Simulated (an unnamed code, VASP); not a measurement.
## One calculation of B12W, two programs

File INCAR:

```
PREC     = Accurate       # precision mode
ENCUT    = 600            # plane-wave cutoff, eV
EDIFF    = 1E-7           # SCF threshold, eV
ISMEAR   = 0              # smearing method
SIGMA    = 0.1            # smearing width, eV
LREAL    = F              # projectors in reciprocal space
LASPH    = T              # aspherical terms in the spheres
NELM     = 100            # most SCF steps
ALGO     = Normal         # electronic algorithm
ISIF     = 3              # what is computed and relaxed
LWAVE    = F              # write WAVECAR
LCHARG   = F              # write CHGCAR
GGA      = PE             # functional
IBRION   = 2              # ionic algorithm
NSW      = 100            # ionic steps
EDIFFG   = -0.01          # ionic threshold
```

Contents of KPOINTS:

```
regular mesh
0
Gamma
  8 8 8
```

File POSCAR:

```
B12W
1.0
    0.0000000000      4.0545534184      4.0545534184
    4.0545534184      0.0000000000      4.0545534184
    4.0545534184      4.0545534184      0.0000000000
B W
12 1
Direct
    0.0987994661      0.4012005339      0.4012005339
    0.4012005339      0.0987994661      0.0987994661
    0.4012005339      0.0987994661      0.4012005339
    0.0987994661      0.4012005339      0.0987994661
    0.4012005339      0.4012005339      0.0987994661
    0.0987994661      0.0987994661      0.4012005339
    0.9012005339      0.5987994661      0.5987994661
    0.5987994661      0.9012005339      0.9012005339
    0.5987994661      0.9012005339      0.5987994661
    0.9012005339      0.5987994661      0.9012005339
    0.5987994661      0.5987994661      0.9012005339
    0.9012005339      0.9012005339      0.5987994661
    0.0000000000      0.0000000000      0.0000000000
```

Input for the unnamed code:

```yaml
crystal:
  lattice:
    - [0.0, 4.0545534184, 4.0545534184]
    - [4.0545534184, 0.0, 4.0545534184]
    - [4.0545534184, 4.0545534184, 0.0]
  atoms:
    - { symbol: B, position: [0.0987994661, 0.4012005339, 0.4012005339] }
    - { symbol: B, position: [0.4012005339, 0.0987994661, 0.0987994661] }
    - { symbol: B, position: [0.4012005339, 0.0987994661, 0.4012005339] }
    - { symbol: B, position: [0.0987994661, 0.4012005339, 0.0987994661] }
    - { symbol: B, position: [0.4012005339, 0.4012005339, 0.0987994661] }
    - { symbol: B, position: [0.0987994661, 0.0987994661, 0.4012005339] }
    - { symbol: B, position: [0.9012005339, 0.5987994661, 0.5987994661] }
    - { symbol: B, position: [0.5987994661, 0.9012005339, 0.9012005339] }
    - { symbol: B, position: [0.5987994661, 0.9012005339, 0.5987994661] }
    - { symbol: B, position: [0.9012005339, 0.5987994661, 0.9012005339] }
    - { symbol: B, position: [0.5987994661, 0.5987994661, 0.9012005339] }
    - { symbol: B, position: [0.9012005339, 0.9012005339, 0.5987994661] }
    - { symbol: W, position: [0.0, 0.0, 0.0] }
basis:
  ecutwfc: 420
kpoints:
  mp_grid: { grid: [8, 8, 8] }
hamiltonian:
  xc: pbe
scf:
  occupations: { method: gaussian, width: 0.1 }
output:
  forces: true
  stress: true
  eigenvalues: true
  write_density: true
  write_potential: true
  elf: true
  volumetric_format: npy
relax:
  adjacent_minimum: "off"
  f_tol: 0.01
  max_steps: 80
  cell: { stress_tol: 0.05 }
```

Alike in both runs: task relaxation of cell and atoms; functional PBE; k mesh 8 × 8 × 8; occupations gaussian, width 0.1 eV; no spin polarisation.

|  | VASP | unnamed code |
| --- | --- | --- |
| version | VASP 6.6.1 | unnamed code |
| potentials or method | VASP PAW PBE potentials, release 64 (B, W_sv) | scalar-relativistic, plane waves, PAW |
| plane-wave cutoff (eV) | 600 | 420 |
| valence electrons in the cell | 50 | 50 |

```csv
,VASP,unnamed code,unnamed code less VASP
"gap on the k mesh at the Fermi level, each at its own relaxed structure (eV)",none,none,-
relaxed volume (Å³/atom),10.26,10.27,+0.006
relaxed length of the cell vector where the two differ most in proportion (Å),5.735,5.736,+0.0012
```

A gap of «none» marks a metal or a gap that the smearing closes.

Spin-orbit coupling is off throughout.

How long it took:

|  | unnamed code | VASP |
| --- | --- | --- |
| wall time | 45 s | not given |
| run on | 1 thread | 1 core |
| processor | Intel Xeon at 2.7 GHz | Intel Xeon 6975P-C (Granite Rapids) |
| launch command | `dft run input.yaml --threads 1 --pin off --max-ram 2560MiB --backend cpu --events-out ev --progress --plain --runs-dir out` | `mpirun -np 1 vasp_std > vasp.out` |

Each time is that of a single run on a shared host, so it is rough. The unnamed code's time covers its whole relaxation, of 4 steps. The unnamed code was a development build.
